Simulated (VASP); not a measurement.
# Sc (I4/mmm) in VASP: notebook, part 2 of 2

VASP 6.6.1.

### Step 4. Single point, PBEsol

Contents of INCAR:

```
ALGO = Normal
EDIFF = 1E-6
ENCUT = 520
GGA = PS
ISIF = 2
ISMEAR = 0
LASPH = T
LCHARG = F
LREAL = F
LWAVE = F
NBANDS = 12
NELM = 80
PREC = Accurate
SIGMA = 0.1
```

Contents of KPOINTS:

```
k-points
0
Gamma
  16 16 16
```

Contents of POSCAR:

```
Sc
1.0
   -1.9172054859      1.9172054859      1.7176030000
    1.9172054859     -1.9172054859      1.7176030000
    1.9172054859      1.9172054859     -1.7176030000
Sc
1
Direct
    0.0000000000      0.0000000000      0.0000000000
```

Potentials or basis: VASP PAW PBE potentials, release 64 (Sc_sv).

Launch:

```console
cat potpaw_PBE.64/Sc_sv/POTCAR > POTCAR
mpirun -np 1 vasp_std > vasp.out
```

OUTCAR:

```text
EDIFF = 1E-6
   ENCUT = 520
   GGA = PS
   ISIF = 2
   ISMEAR = 0
   LASPH = T
   LREAL = F
   NELM = 80
   PREC = Accurate

 ion  position               nearest neighbor table
   1  0.000  0.000  0.000-

  LATTYP: Found a body centered tetragonal cell.
 ALAT       =     3.8344109718
 C/A-ratio  =     0.8958888406

  Lattice vectors:

 A1 = (  -1.9172054859,   1.9172054859,   1.7176030000)
 A2 = (   1.9172054859,  -1.9172054859,   1.7176030000)
 A3 = (   1.9172054859,   1.9172054859,  -1.7176030000)

Analysis of symmetry for initial positions (statically):
=====================================================================
 Subroutine PRICEL returns:
 Original cell was already a primitive cell.

 Routine SETGRP: Setting up the symmetry group for a
 body centered tetragonal supercell.

 Subroutine GETGRP returns: Found 16 space group operations
 (whereof 16 operations were pure point group operations)
 out of a pool of 16 trial point group operations.

The static configuration has the point symmetry D_4h.

Analysis of symmetry for dynamics (positions and initial velocities):
=====================================================================
 Subroutine PRICEL returns:
 Original cell was already a primitive cell.

 Routine SETGRP: Setting up the symmetry group for a
 body centered tetragonal supercell.

 Subroutine GETGRP returns: Found 16 space group operations
 (whereof 16 operations were pure point group operations)
 out of a pool of 16 trial point group operations.

The dynamic configuration has the point symmetry D_4h.

 Subroutine INISYM returns: Found 16 space group operations
 (whereof 16 operations are pure point group operations),
 and found     1 'primitive' translations

----------------------------------------------------------------------------------------

                                     Primitive cell

  volume of cell :      25.2534

  direct lattice vectors                    reciprocal lattice vectors
    -1.917205486  1.917205486  1.717603000     0.000000000  0.260796249  0.291103357
     1.917205486 -1.917205486  1.717603000     0.260796249  0.000000000  0.291103357
     1.917205486  1.917205486 -1.717603000     0.260796249  0.260796249  0.000000000

  length of vectors
     3.209597142  3.209597142  3.209597142     0.390839927  0.390839927  0.368821593

  position of ions in fractional coordinates (direct lattice)
     0.000000000  0.000000000  0.000000000

  ion indices of the primitive-cell ions
   primitive index   ion index
                 1           1

----------------------------------------------------------------------------------------

 KPOINTS: k-points

Automatic generation of k-mesh.
 Grid dimensions read from file:
 generate k-points for:   16   16   16

 Generating k-lattice:

  Cartesian coordinates                     Fractional coordinates (reciprocal lattice)
     0.000000000  0.016299766  0.018193960     0.062500000  0.000000000  0.000000000
     0.016299766  0.000000000  0.018193960     0.000000000  0.062500000  0.000000000
     0.016299766  0.016299766  0.000000000     0.000000000  0.000000000  0.062500000

  Length of vectors
     0.024427495  0.024427495  0.023051350

  Shift w.r.t. Gamma in fractional coordinates (k-lattice)
     0.000000000  0.000000000  0.000000000

 Subroutine IBZKPT returns following result:
 ===========================================

 Found    349 irreducible k-points:

 Following reciprocal coordinates:
            Coordinates               Weight
  0.000000  0.000000  0.000000      1.000000
  0.062500  0.000000  0.000000      8.000000
  0.125000  0.000000  0.000000      8.000000
  0.187500  0.000000  0.000000      8.000000
  0.250000  0.000000  0.000000      8.000000
  0.312500 -0.000000  0.000000      8.000000
[... 16 lines left out ...]
 -0.125000  0.062500  0.000000     16.000000
 -0.062500  0.062500  0.000000      4.000000
 [... further k-points ...]
   k-points           NKPTS =    349   k-points in BZ     NKDIM =    349   number of bands    NBANDS=     12
   number of dos      NEDOS =    301   number of ions     NIONS =      1
   total plane-waves  NPLWV =  13824
   dimension x,y,z NGX =    24 NGY =   24 NGZ =   24
   dimension x,y,z NGXF=    48 NGYF=   48 NGZF=   48
   ions per type =               1
   NGX,Y,Z   is equivalent  to a cutoff of  12.43, 12.43, 12.43 a.u.
   NGXF,Y,Z  is equivalent  to a cutoff of  24.86, 24.86, 24.86 a.u.
 SYSTEM =  unknown system
   PREC   = accura    normal or accurate (medium, high low for compatibility)
   ISTART =      0    job   : 0-new  1-cont  2-samecut
   ICHARG =      2    charge: 1-file 2-atom 10-const
   ISPIN  =      1    spin polarized calculation?
   LNONCOLLINEAR =      F non collinear calculations
   LSORBIT =      F    spin-orbit coupling
   LASPH  =      T    aspherical Exc in radial PAW
   ENCUT  =  520.0 eV  38.22 Ry    6.18 a.u.   5.97  5.97  5.97*2*pi/ulx,y,z
   NELM   =     80;   NELMIN=  2; NELMDL= -5     # of ELM steps
   EDIFF  = 0.1E-05   stopping-criterion for ELM
   LREAL  =      F    real-space projection
   EDIFFG = 0.1E-04   stopping-criterion for IOM
   NSW    =      0    number of steps for IOM
   IBRION =     -1    ionic relax: 0-MD 1-quasi-New 2-CG
   NFREE  =      0    steps in history (QN), initial steepest desc. (CG)
   ISIF   =      2    stress and relaxation
   ISYM   =      2    0-nonsym 1-usesym 2-fastsym
   POTIM  = 0.5000    time-step for ionic-motion
   TEBEG  =    0.0;   TEEND  =   0.0 temperature during run
   PSTRESS=    0.0 pullay stress
   NELECT =      11.0000    total number of electrons
   NUPDOWN=      -1.0000    fix difference up-down
   EMIN   =  10.00;   EMAX   =-10.00  energy-range for DOS
   EFERMI =   0.00;   METHOD = LEGACY
   ISMEAR =     0;   SIGMA  =   0.10  broadening in eV -4-tet -1-fermi 0-gaus
   EFERMI_NEDOS =   21; number of points for ismear=-14 and -15
   IALGO  =     38    algorithm
   IMIX   =      4    mixing-type and parameters
     AMIX     =   0.40;   BMIX     =  1.00
     AMIX_MAG =   1.60;   BMIX_MAG =  1.00
  volume/ion in A,a.u.               =      25.25       170.42
  Fermi-wavevector in a.u.,A,eV,Ry     =   1.240983  2.345117 20.953486  1.540038
  Thomas-Fermi vector in A             =   2.375400
   LORBIT       =      0    0 simple, 1 ext, 2 COOP (PROOUT), +10 PAW based schemes
   GGA     = PS    functional components
   LHFCALC =     F    Hartree Fock is set to
   AEXX    =    0.0000 exact exchange contribution
   IVDW    =     0    specifies the selected vdW correction
   LEPSILON=     F    determine dielectric tensor
   LRPA    =     F    only Hartree local field effects (RPA)
 non-spin polarized calculation
 Gauss-broadening in eV      SIGMA  =   0.10
  energy-cutoff  :      520.00
  volume of cell :       25.25
 maximum number of plane-waves:       706
   NGX = 11   NGY = 11   NGZ = 11

 number of electron      11.0000004 magnetization

 Free energy of the ion-electron system (eV)
  ---------------------------------------------------
  ext. energy  EPLUGINS =         0.00000000
  ---------------------------------------------------
  free energy    TOTEN  =        -6.48483016 eV

  energy without entropy =       -6.47143471  energy(sigma->0) =       -6.47813243

 E-fermi :   3.5401     XC(G=0):  -9.8941

 val. band max:        3.5394050331   @ k =   0.3125   0.3125   0.0625
 cond. band min:       3.5443488676   @ k =  -0.2500   0.4375   0.1250
 fundamental gap:      0.0049438345
 Fermi energy:         3.5401363620

 k-point     1 :       0.0000    0.0000    0.0000
  band No.  band energies     occupation
      1     -45.8799      2.00000
      2     -24.3957      2.00000
      3     -24.3957      2.00000
      4     -24.3694      2.00000
      5      -1.6493      2.00000
      6       4.5428      0.00000
      7       5.2353      0.00000
      8       5.2353      0.00000
      9       5.8974      0.00000
     10       6.6763      0.00000
     11      16.9517      0.00000
     12      16.9517      0.00000

 k-point     2 :       0.0625    0.0000    0.0000
  band No.  band energies     occupation
      1     -45.8775      2.00000
      2     -24.4041      2.00000
      3     -24.4005      2.00000
      4     -24.3765      2.00000
      5      -1.5418      2.00000
      6       4.5596      0.00000
      7       5.2030      0.00000
      8       5.2331      0.00000
      9       5.9086      0.00000
     10       6.6253      0.00000
     11      16.9441      0.00000
     12      17.0542      0.00000
[... 316 lines left out ...]
 k-point    24 :      -0.0625    0.0625    0.0000
  band No.  band energies     occupation
      1     -45.8778      2.00000
      2     -24.4102      2.00000
      3     -24.3952      2.00000
      4     -24.3730      2.00000
      5      -1.5541      2.00000
      6       4.5379      0.00000
      7       5.1989      0.00000
      8       5.3038      0.00000
      9       5.8413      0.00000
     10       6.6612      0.00000
     11      16.7348      0.00000
     12      17.0059      0.00000

 [... further k-points ...]
[... 5 lines left out ...]
  --------------------------------------------------------------------------------------
  -------------------------------------------------------------------------------------
  Total       -0.4985257     -0.4985257     -0.3737814      0.0000000      0.0000000      0.0000000
  in kB      -31.6284566    -31.6284566    -23.7141842      0.0000000      0.0000000      0.0000000
  external PRESSURE =     -28.9903658 kB  Pullay stress =       0.0000000 kB

 VOLUME and BASIS-vectors are now :
 -----------------------------------------------------------------------------
  energy-cutoff  :      520.00
  volume of cell :       25.25
      direct lattice vectors                 reciprocal lattice vectors
    -1.917205486  1.917205486  1.717603000     0.000000000  0.260796249  0.291103357
     1.917205486 -1.917205486  1.717603000     0.260796249  0.000000000  0.291103357
     1.917205486  1.917205486 -1.717603000     0.260796249  0.260796249  0.000000000

 POSITION                                       TOTAL-FORCE (eV/Angst)
 -----------------------------------------------------------------------------------
      0.00000      0.00000      0.00000         0.000000      0.000000      0.000000
 -----------------------------------------------------------------------------------
    total drift:                                0.000000      0.000000     -0.000000

  FREE ENERGIE OF THE ION-ELECTRON SYSTEM (eV)
  ---------------------------------------------------
  free  energy   TOTEN  =        -6.4848301570 eV

  energy  without entropy=       -6.4714347088  energy(sigma->0) =       -6.47813243
```

It took 34 s on 1 thread of Intel Xeon Platinum 8259CL at 2.50GHz (Skylake/Cascade Lake), shared host; peak memory 0.22 GiB.

What came out:

| Property | Result |
| --- | --- |
| Free energy | -6.4848 eV |
| Pressure | -2.9 GPa |
| Band gap on the k mesh | zero (an odd number of electrons rules out a gap without spin polarisation) |

Caveat: the PAW data sets were made with another functional, which shifts forces and pressure a little.

### Step 5. Single point, r2SCAN

POSCAR is that of step 4.

Contents of INCAR.step1:

```
SYSTEM = Sc
PREC = Accurate
ENCUT = 520
ISMEAR = 0
SIGMA = 0.1
LREAL = .FALSE.
LASPH = .TRUE.
NELM = 60
NBANDS = 12
GGA = PE
ALGO = Normal
EDIFF = 1E-4
LWAVE = .TRUE.
LCHARG = .FALSE.
```

Contents of INCAR.step2:

```
SYSTEM = Sc
PREC = Accurate
ENCUT = 520
EDIFF = 1E-6
ISMEAR = 0
SIGMA = 0.1
LREAL = .FALSE.
LASPH = .TRUE.
NELM = 60
ALGO = Normal
ISIF = 2
LWAVE = .FALSE.
LCHARG = .TRUE.
METAGGA = R2SCAN
LMIXTAU = .TRUE.
LELF = .TRUE.
LVHAR = .TRUE.
NBANDS = 12
ISTART = 1
```

Contents of KPOINTS:

```
Automatic mesh
0
G
  16 16 16
  0 0 0
```

Launch:

```console
cat potpaw_PBE.64/Sc_sv/POTCAR > POTCAR
cp INCAR.step1 INCAR
mpirun -np 1 vasp_std > vasp.out
cp INCAR.step2 INCAR
mpirun -np 1 vasp_std > vasp.out
```

Wall time 2.4 min (1 thread of Intel Xeon Platinum 8259CL at 2.50GHz (Skylake/Cascade Lake), shared host); peak memory 0.23 GiB.

Results (log left out):

- Free energy: -11.2733 eV
- Pressure: -0.1 GPa
- Band gap on the k mesh: zero (an odd number of electrons rules out a gap without spin polarisation)

Stress tensor (GPa, compression positive):
```
-0.98  0.00  0.00
 0.00 -0.98  0.00
 0.00  0.00  1.56
```

Levels at points of the mesh, in eV from the Fermi level:
| k point | band 1 | band 2 | band 3 | band 4 | band 5 | band 6 | band 7 | band 8 | band 9 | band 10 |
| --- | --- | --- | --- | --- | --- | --- | --- | --- | --- | --- |
| (0.00, 0.00, 0.00) | -51.80 | -29.25 | -29.25 | -29.21 | -5.56 | 1.24 | 1.96 | 1.96 | 2.51 | 3.32 |
| (0.50, 0.00, 0.00) | -51.73 | -29.61 | -29.37 | -29.26 | -1.76 | 0.20 | 0.48 | 2.95 | 3.69 | 4.31 |
| (0.50, 0.50, 0.00) | -51.74 | -29.62 | -29.31 | -29.23 | -1.92 | -0.13 | 1.05 | 2.45 | 3.07 | 4.27 |
| (0.50, 0.50, 0.50) | -51.70 | -29.53 | -29.53 | -29.41 | -1.40 | -1.16 | 4.01 | 4.01 | 4.14 | 5.47 |

Caveat: the PAW data sets were made with another functional, which shifts forces and pressure a little.

### Step 6. Summary

```csv
level,potentials or basis,gap on the mesh (eV),pressure (GPa)
PBE,"VASP PAW PBE potentials, release 64 (Sc_sv)",none,-0.8
LDA,"VASP PAW LDA potentials, release 64 (Sc_sv)",none,-5.4
PBEsol,"VASP PAW PBE potentials, release 64 (Sc_sv)",none,-2.9
r2SCAN,"VASP PAW PBE potentials, release 64 (Sc_sv)",none,-0.1
```

Alike in all rows: task single point; no spin polarisation; cell as given; k mesh 16 × 16 × 16; cutoff (eV) 520; smearing gaussian 0.1 eV.

Caveats: the PAW data sets were made with another functional, which shifts forces and pressure a little (at least some runs); the cell stands under tension (at least some runs).

Total energies depend on the potentials used, so only differences within one code and one set of settings carry meaning.
